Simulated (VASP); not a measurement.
Input of a VASP 6.6.1 run:

Contents of INCAR:

```
SYSTEM = Zn2PtO3
ALGO = Normal ; EDIFF = 1E-7
EDIFFG = -0.08 ; ENCUT = 600
GGA = PE ; GGA_COMPAT = .False.
IBRION = 2 ; ISIF = 3
ISMEAR = 0 ; LASPH = .True.
LCHARG = .False. ; LREAL = .False.
LWAVE = .False. ; NELM = 120
NELMIN = 4 ; NSW = 36
PREC = Accurate ; SIGMA = 0.15
```

File KPOINTS:

```
k-points
0
Gamma
  4 4 2
  0 0 0
```

POSCAR

```
Zn2PtO3
1.0
    3.4547658800      0.0000000000      0.0000000000
   -1.7273829400      2.9919150200      0.0000000000
    0.0000000000      0.0000000000      6.9193881200
Zn Pt O
2 1 3
Direct
    0.6666666700      0.3333333300      0.2376510100
    0.6666666700      0.3333333300      0.7623489900
    0.0000000000      0.0000000000      0.0000000000
    0.0000000000      0.0000000000      0.5000000000
    0.3333333300      0.6666666700      0.0000000000
    0.3333333300      0.6666666700      0.5000000000
```

Potentials or basis: VASP PAW PBE potentials, release 64 (Zn, Pt, O).

Launch:

```sh
$ cat potpaw_PBE.64/Zn/POTCAR potpaw_PBE.64/Pt/POTCAR potpaw_PBE.64/O/POTCAR > POTCAR
$ mpirun -np 1 vasp_std > vasp.out
```

Q: Predict the relaxed cell.

A: a = 3.632 Å, b = 3.632 Å, c = 6.299 Å, α = 90.00°, β = 90.00°, γ = 120.00°.

Q: Predict the space group after relaxing (to 0.1 Å).

A: P-6m2 (No. 187).

Q: Predict the relaxed volume.

A: 11.99 Å³/atom.

Step by step:
```csv
step,energy change (eV),largest force (eV/Å),pressure (GPa),volume (Å³)
1,0.0000,2.3339,17.75,71.52
2,-0.8474,0.8480,-13.61,85.63
3,-1.0352,1.2129,-6.79,80.74
4,-1.4677,1.2123,-5.24,76.71
5,-1.7848,0.7301,-0.60,70.68
6,-1.7855,0.5971,0.39,69.83
7,-1.8606,0.3582,1.52,69.51
8,-1.9107,0.1809,4.13,68.97
9,-1.9591,0.2165,1.41,70.80
10,-1.9685,0.2346,-0.65,72.43
11,-1.9690,0.2333,-0.38,72.19
12,-1.9745,0.1104,0.22,72.02
13,-1.9748,0.0783,0.40,71.97
```

Caveat: the k points lie up to 0.50 Å⁻¹ apart in the final cell; the relaxation stopped at a loose force limit of 0.08 eV/Å, so its end isn't a converged minimum.

The PBE cell relaxation behind this (6 atoms in its input) needed 5.3 min on one MPI rank of Intel Xeon (Emerald Rapids). The host was shared, so the time is rough.
